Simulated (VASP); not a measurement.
# Al2SnS4 (I4/mmm) in VASP: notebook

Aim: see how the results for Al2SnS4 move with the level of theory and the settings. Levels: PBEsol, r2SCAN+rVV10. Tasks: single point.

All numbers are computed with VASP 6.6.1; they aren't measurements. Logs are shortened: lines on timing, memory, paths and dates and some standing lists are left out, and cuts for length are marked.

**1. The cell of the first run**

The structure is tetragonal, space group I4/mmm (No. 139). Conventional cell: a = 5.110 Å, b = 5.110 Å, c = 11.865 Å, α = 90.00°, β = 90.00°, γ = 90.00°. Within 2.9 Å of Al (site symmetry 4mm) lie 5 S at 2.10 to 2.86 Å and 1 Al at 2.57 Å. Sn (site symmetry 4/mmm) has 6 S at 2.55 Å within 3.4 Å. S (site symmetry mmm) has 2 Sn at 2.55 Å and 4 Al at 2.86 Å within 3.4 Å. Within 2.8 Å of S (site symmetry 4mm) lie 1 Al at 2.10 Å and 1 Sn at 2.55 Å.

**2. Single point, PBEsol**

Contents of INCAR:

```
SYSTEM = Al2SnS4
PREC     = Accurate       ! precision mode
ENCUT    = 520            ! plane-wave cutoff, eV
EDIFF    = 1E-6           ! SCF threshold, eV
ISMEAR   = -1             ! smearing method
SIGMA    = 0.03           ! smearing width, eV
LREAL    = .FALSE.        ! projectors in reciprocal space
LASPH    = .TRUE.         ! aspherical terms in the spheres
NELM     = 80             ! most SCF steps
ALGO     = Normal         ! electronic algorithm
ISIF     = 2              ! what is computed and relaxed
LWAVE    = .FALSE.        ! write WAVECAR
LCHARG   = .FALSE.        ! write CHGCAR
GGA      = PS             ! functional
NBANDS   = 31             ! bands
```

Contents of KPOINTS:

```
regular mesh
0
G
  6 6 6
  0 0 0
```

Contents of POSCAR:

```
Al2SnS4
1.0
   -2.5548927613      2.5548927613      5.9322826653
    2.5548927613     -2.5548927613      5.9322826653
    2.5548927613      2.5548927613     -5.9322826653
Al Sn S
2 1 4
Direct
    0.6081155069      0.6081155069      0.0000000000
    0.3918844931      0.3918844931      0.0000000000
    0.0000000000      0.0000000000      0.0000000000
    0.0000000000      0.5000000000      0.5000000000
    0.5000000000      0.0000000000      0.5000000000
    0.7847257136      0.7847257136      0.0000000000
    0.2152742864      0.2152742864      0.0000000000
```

Potentials or basis: VASP PAW PBE potentials, release 64 (Al, Sn_d, S).

The run is started by

```bash
$ cat potpaw_PBE.64/Al/POTCAR potpaw_PBE.64/Sn_d/POTCAR potpaw_PBE.64/S/POTCAR > POTCAR
$ mpirun -np 1 vasp_std > vasp.out
```

OUTCAR:

```text
SYSTEM = Al2SnS4
   PREC = Accurate
   ENCUT = 520
   EDIFF = 1E-6
   ISMEAR = -1
   LREAL = .FALSE.
   LASPH = .TRUE.
   NELM = 80
   ISIF = 2
   GGA = PS

 ion  position               nearest neighbor table
   1  0.608  0.608  0.000-   6 2.10   2 2.57   5 2.86   4 2.86   5 2.86   4 2.86
   2  0.392  0.392  0.000-   7 2.10   1 2.57   4 2.86   5 2.86   4 2.86   5 2.86
   3  0.000  0.000  0.000-   6 2.55   7 2.55   4 2.55   5 2.55   4 2.55   5 2.55
   4  0.000  0.500  0.500-   3 2.55   3 2.55   1 2.86   1 2.86   2 2.86   2 2.86
   5  0.500  0.000  0.500-   3 2.55   3 2.55   1 2.86   1 2.86   2 2.86   2 2.86
   6  0.785  0.785  0.000-   1 2.10   3 2.55
   7  0.215  0.215  0.000-   2 2.10   3 2.55

  LATTYP: Found a body centered tetragonal cell.
 ALAT       =     5.1097855226
 C/A-ratio  =     2.3219302020

  Lattice vectors:

 A1 = (  -2.5548927613,   2.5548927613,   5.9322826653)
 A2 = (   2.5548927613,  -2.5548927613,   5.9322826653)
 A3 = (   2.5548927613,   2.5548927613,  -5.9322826653)

Analysis of symmetry for initial positions (statically):
=====================================================================
 Subroutine PRICEL returns:
 Original cell was already a primitive cell.

 Routine SETGRP: Setting up the symmetry group for a
 body centered tetragonal supercell.

 Subroutine GETGRP returns: Found 16 space group operations
 (whereof 16 operations were pure point group operations)
 out of a pool of 16 trial point group operations.

The static configuration has the point symmetry D_4h.

Analysis of symmetry for dynamics (positions and initial velocities):
=====================================================================
 Subroutine PRICEL returns:
 Original cell was already a primitive cell.

 Routine SETGRP: Setting up the symmetry group for a
 body centered tetragonal supercell.

 Subroutine GETGRP returns: Found 16 space group operations
 (whereof 16 operations were pure point group operations)
 out of a pool of 16 trial point group operations.

The dynamic configuration has the point symmetry D_4h.

 Subroutine INISYM returns: Found 16 space group operations
 (whereof 16 operations are pure point group operations),
 and found     1 'primitive' translations

----------------------------------------------------------------------------------------

                                     Primitive cell

  volume of cell :     154.8914

  direct lattice vectors                    reciprocal lattice vectors
    -2.554892761  2.554892761  5.932282665     0.000000000  0.195702930  0.084284588
     2.554892761 -2.554892761  5.932282665     0.195702930  0.000000000  0.084284588
     2.554892761  2.554892761 -5.932282665     0.195702930  0.195702930  0.000000000

  length of vectors
     6.946001128  6.946001128  6.946001128     0.213081038  0.213081038  0.276765738

  position of ions in fractional coordinates (direct lattice)
     0.608115507  0.608115507  0.000000000
     0.391884493  0.391884493  0.000000000
     0.000000000  0.000000000  0.000000000
     0.000000000  0.500000000  0.500000000
     0.500000000  0.000000000  0.500000000
     0.784725714  0.784725714  0.000000000
     0.215274286  0.215274286  0.000000000

  ion indices of the primitive-cell ions
   primitive index   ion index
                 1           1
                 2           2
                 3           3
                 4           4
                 5           5
                 6           6
                 7           7

----------------------------------------------------------------------------------------

 KPOINTS: regular mesh

Automatic generation of k-mesh.
 Grid dimensions read from file:
 generate k-points for:    6    6    6

 Generating k-lattice:

  Cartesian coordinates                     Fractional coordinates (reciprocal lattice)
     0.000000000  0.032617155  0.014047431     0.166666667  0.000000000  0.000000000
     0.032617155  0.000000000  0.014047431     0.000000000  0.166666667  0.000000000
     0.032617155  0.032617155  0.000000000     0.000000000  0.000000000  0.166666667

  Length of vectors
     0.035513506  0.035513506  0.046127623

  Shift w.r.t. Gamma in fractional coordinates (k-lattice)
     0.000000000  0.000000000  0.000000000

 Subroutine IBZKPT returns following result:
 ===========================================

 Found     30 irreducible k-points:

 Following reciprocal coordinates:
            Coordinates               Weight
  0.000000  0.000000  0.000000      1.000000
  0.166667 -0.000000  0.000000      8.000000
  0.333333  0.000000  0.000000      8.000000
  0.500000  0.000000  0.000000      4.000000
  0.166667  0.166667  0.000000      8.000000
  0.333333  0.166667  0.000000     16.000000
[... 16 lines left out ...]
 -0.333333 -0.333333  0.166667      8.000000
 -0.166667 -0.333333  0.166667      8.000000
 [... further k-points ...]
   k-points           NKPTS =     30   k-points in BZ     NKDIM =     30   number of bands    NBANDS=     31
   number of dos      NEDOS =    301   number of ions     NIONS =      7
   total plane-waves  NPLWV = 157464
   dimension x,y,z NGX =    54 NGY =   54 NGZ =   54
   dimension x,y,z NGXF=   108 NGYF=  108 NGZF=  108
   ions per type =               2   1   4
   NGX,Y,Z   is equivalent  to a cutoff of  12.92, 12.92, 12.92 a.u.
   NGXF,Y,Z  is equivalent  to a cutoff of  25.85, 25.85, 25.85 a.u.
 SYSTEM =  Al2SnS4
   PREC   = accura    normal or accurate (medium, high low for compatibility)
   ISTART =      0    job   : 0-new  1-cont  2-samecut
   ICHARG =      2    charge: 1-file 2-atom 10-const
   ISPIN  =      1    spin polarized calculation?
   LNONCOLLINEAR =      F non collinear calculations
   LSORBIT =      F    spin-orbit coupling
   LASPH  =      T    aspherical Exc in radial PAW
   ENCUT  =  520.0 eV  38.22 Ry    6.18 a.u.  12.91 12.91 12.91*2*pi/ulx,y,z
   NELM   =     80;   NELMIN=  2; NELMDL= -5     # of ELM steps
   EDIFF  = 0.1E-05   stopping-criterion for ELM
   LREAL  =      F    real-space projection
   EDIFFG = 0.1E-04   stopping-criterion for IOM
   NSW    =      0    number of steps for IOM
   IBRION =     -1    ionic relax: 0-MD 1-quasi-New 2-CG
   NFREE  =      0    steps in history (QN), initial steepest desc. (CG)
   ISIF   =      2    stress and relaxation
   ISYM   =      2    0-nonsym 1-usesym 2-fastsym
   POTIM  = 0.5000    time-step for ionic-motion
   TEBEG  =    0.0;   TEEND  =   0.0 temperature during run
   PSTRESS=    0.0 pullay stress
   NELECT =      44.0000    total number of electrons
   NUPDOWN=      -1.0000    fix difference up-down
   EMIN   =  10.00;   EMAX   =-10.00  energy-range for DOS
   EFERMI =   0.00;   METHOD = LEGACY
   ISMEAR =    -1;   SIGMA  =   0.03  broadening in eV -4-tet -1-fermi 0-gaus
   EFERMI_NEDOS =   21; number of points for ismear=-14 and -15
   IALGO  =     38    algorithm
   IMIX   =      4    mixing-type and parameters
     AMIX     =   0.40;   BMIX     =  1.00
     AMIX_MAG =   1.60;   BMIX_MAG =  1.00
  volume/ion in A,a.u.               =      22.13       149.32
  Fermi-wavevector in a.u.,A,eV,Ry     =   1.076176  2.033678 15.757654  1.158155
  Thomas-Fermi vector in A             =   2.212053
   LORBIT       =      0    0 simple, 1 ext, 2 COOP (PROOUT), +10 PAW based schemes
   GGA     = PS    functional components
   LHFCALC =     F    Hartree Fock is set to
   AEXX    =    0.0000 exact exchange contribution
   IVDW    =     0    specifies the selected vdW correction
   LEPSILON=     F    determine dielectric tensor
   LRPA    =     F    only Hartree local field effects (RPA)
 non-spin polarized calculation
  energy-cutoff  :      520.00
  volume of cell :      154.89
 maximum number of plane-waves:      4202
 NGX is ok and might be reduce to    54

 number of electron      43.9999999 magnetization

 Free energy of the ion-electron system (eV)
  ---------------------------------------------------
  ext. energy  EPLUGINS =         0.00000000
  ---------------------------------------------------
  free energy    TOTEN  =       -30.69566618 eV

  energy without entropy =      -30.68947353  energy(sigma->0) =      -30.69256986

 E-fermi :   4.7152     XC(G=0):  -9.4687

 val. band max:        4.6749925890   @ k =   0.3333   0.3333   0.1667
 cond. band min:       4.7589016151   @ k =   0.5000   0.5000   0.0000
 fundamental gap:      0.0839090262
 Fermi energy:         4.7151915696

 k-point     1 :       0.0000    0.0000    0.0000
  band No.  band energies     occupation
      1     -17.2431      2.00000
      2     -17.2029      2.00000
      3     -17.1196      2.00000
      4     -17.0904      2.00000
      5     -17.0904      2.00000
      6      -9.8824      2.00000
[... 23 lines left out ...]
     30       9.6554      0.00000
     31      11.1963      0.00000

 k-point     2 :       0.1667   -0.0000    0.0000
  band No.  band energies     occupation
      1     -17.2392      2.00000
      2     -17.2011      2.00000
      3     -17.1199      2.00000
      4     -17.0907      2.00000
      5     -17.0904      2.00000
      6      -9.7704      2.00000
[... 23 lines left out ...]
     30       9.8427      0.00000
     31      10.6833      0.00000

 k-point     3 :       0.3333    0.0000    0.0000
  band No.  band energies     occupation
      1     -17.2325      2.00000
      2     -17.1964      2.00000
      3     -17.1206      2.00000
      4     -17.0913      2.00000
      5     -17.0904      2.00000
      6      -9.4476      2.00000
[... 703 lines left out ...]
     30      10.0796      0.00000
     31      10.9956      0.00000

 k-point    24 :      -0.1667   -0.3333    0.1667
  band No.  band energies     occupation
      1     -17.2392      2.00000
      2     -17.2011      2.00000
      3     -17.1199      2.00000
      4     -17.0907      2.00000
      5     -17.0904      2.00000
      6      -9.7246      2.00000
[... 23 lines left out ...]
     30      10.3839      0.00000
     31      10.5342      0.00000

 [... further k-points ...]

------------------------ aborting loop because EDIFF is reached ----------------------------------------

  FORCE on cell =-STRESS in cart. coord.  units (eV):
  Direction    XX          YY          ZZ          XY          YZ          ZX
  --------------------------------------------------------------------------------------
  -------------------------------------------------------------------------------------
  Total       -0.0086908     -0.0086908     -0.0635554      0.0000000      0.0000000      0.0000000
  in kB       -0.0898965     -0.0898965     -0.6574096      0.0000000      0.0000000      0.0000000
  external PRESSURE =      -0.2790675 kB  Pullay stress =       0.0000000 kB

 VOLUME and BASIS-vectors are now :
 -----------------------------------------------------------------------------
  energy-cutoff  :      520.00
  volume of cell :      154.89
      direct lattice vectors                 reciprocal lattice vectors
    -2.554892761  2.554892761  5.932282665     0.000000000  0.195702930  0.084284588
     2.554892761 -2.554892761  5.932282665     0.195702930  0.000000000  0.084284588
     2.554892761  2.554892761 -5.932282665     0.195702930  0.195702930  0.000000000

 POSITION                                       TOTAL-FORCE (eV/Angst)
 -----------------------------------------------------------------------------------
      0.00000      0.00000      7.21503         0.000000      0.000000      0.007521
      0.00000      0.00000      4.64954         0.000000      0.000000     -0.007521
      0.00000      0.00000      0.00000         0.000000      0.000000     -0.000000
      2.55489      0.00000      0.00000         0.000000      0.000000     -0.000000
      0.00000      2.55489      0.00000         0.000000      0.000000     -0.000000
      0.00000      0.00000      9.31043        -0.000000     -0.000000     -0.004440
      0.00000      0.00000      2.55414        -0.000000     -0.000000      0.004440
 -----------------------------------------------------------------------------------
    total drift:                                0.000000     -0.000000     -0.000000

  FREE ENERGIE OF THE ION-ELECTRON SYSTEM (eV)
  ---------------------------------------------------
  free  energy   TOTEN  =       -30.6956661797 eV

  energy  without entropy=      -30.6894735321  energy(sigma->0) =      -30.69256986
```

Wall time 5.3 min (1 thread of Intel Xeon Platinum 8488C (Sapphire Rapids), shared host); peak memory 0.45 GiB.

Results:

```
Free energy            : -30.6957 eV
Pressure               : 0.0 GPa
Largest force          : 0.008 eV/Å
Band gap on the k mesh : zero (bands 22 and 23 overlap by 0.71 eV)
```

Forces in eV/Å, atoms in the order of the input:
```
Al   0.000  0.000  0.008
Al   0.000  0.000 -0.008
Sn   0.000  0.000  0.000
S    0.000  0.000  0.000
S    0.000  0.000  0.000
S    0.000  0.000 -0.004
S    0.000  0.000  0.004
```

Caveat: the PAW data sets were made with another functional, which shifts forces and pressure a little; spin-orbit coupling is left out, which moves the levels of the heavy elements.

**3. Single point, r2SCAN+rVV10**

This run uses another cell than the first one, of 22.28 Å³/atom.

Contents of POSCAR:

```
Al2SnS4
1.0
   -2.5725523833      2.5725523833      5.8917660457
    2.5725523833     -2.5725523833      5.8917660457
    2.5725523833      2.5725523833     -5.8917660457
Al Sn S
2 1 4
Direct
    0.6073696354      0.6073696354      0.0000000000
    0.3926303646      0.3926303646      0.0000000000
    0.0000000000      0.0000000000      0.0000000000
    0.0000000000      0.5000000000      0.5000000000
    0.5000000000      0.0000000000      0.5000000000
    0.7834567326      0.7834567326      0.0000000000
    0.2165432674      0.2165432674      0.0000000000
```

Contents of INCAR.step1:

```
PREC = Accurate
ENCUT = 520
ISMEAR = -1
SIGMA = 0.03
LREAL = F
LASPH = T
NELM = 100
NBANDS = 31
GGA = PE
ALGO = Normal
EDIFF = 1E-4
LWAVE = T
LCHARG = F
```

Contents of INCAR.step2:

```
PREC = Accurate
ENCUT = 520
EDIFF = 1E-6
ISMEAR = -1
SIGMA = 0.03
LREAL = F
LASPH = T
NELM = 100
ALGO = Normal
ISIF = 2
LWAVE = F
LCHARG = F
METAGGA = R2SCAN
LMIXTAU = T
LUSE_VDW = T
IVDW_NL = 2
BPARAM = 11.95
CPARAM = 0.0093
NBANDS = 31
ISTART = 1
```

Contents of KPOINTS:

```
regular mesh
0
Gamma
  8 8 8
```

Potentials or basis: VASP PAW PBE potentials, release 64 (Al, Sn_d, S).

The run is started by

```bash
$ cat potpaw_PBE.64/Al/POTCAR potpaw_PBE.64/Sn_d/POTCAR potpaw_PBE.64/S/POTCAR > POTCAR
$ cp INCAR.step1 INCAR
$ mpirun -np 1 vasp_std > vasp.out
$ cp INCAR.step2 INCAR
$ mpirun -np 1 vasp_std > vasp.out
```

Wall time 37 min (1 thread of Intel Xeon Platinum 8488C (Sapphire Rapids), shared host); peak memory 1.1 GiB.

The run converged. Its results:

```yaml
Free_energy: -70.2796 eV
Pressure: 0.2 GPa
Largest_force: 0.065 eV/Å
Band_gap_on_the_k_mesh: zero (bands 22 and 23 overlap by 1.30 eV)
```

Forces in eV/Å, atoms in the order of the input:
```
Al   0.000  0.000 -0.016
Al   0.000  0.000  0.016
Sn   0.000  0.000  0.000
S    0.000  0.000  0.000
S    0.000  0.000  0.000
S    0.000  0.000 -0.065
S    0.000  0.000  0.065
```

Levels at points of the mesh, in eV from the Fermi level:
```csv
k point,band 20,band 21,band 22,band 23,band 24,band 25
"(0.00, 0.00, 0.00)",-2.06,-0.96,-0.13,-0.13,2.73,4.12
"(0.50, 0.00, 0.00)",-1.20,-1.10,-0.01,0.55,2.92,3.49
"(0.50, 0.50, 0.00)",-0.33,0.02,0.51,1.84,1.85,2.39
"(0.50, 0.50, 0.50)",-1.74,-0.95,-0.34,-0.34,2.59,2.59
```

Caveat: the PAW data sets were made with another functional, which shifts forces and pressure a little; spin-orbit coupling is left out, which moves the levels of the heavy elements.

The gap in the log of VASP goes by the Fermi energy; the results here count the filled bands.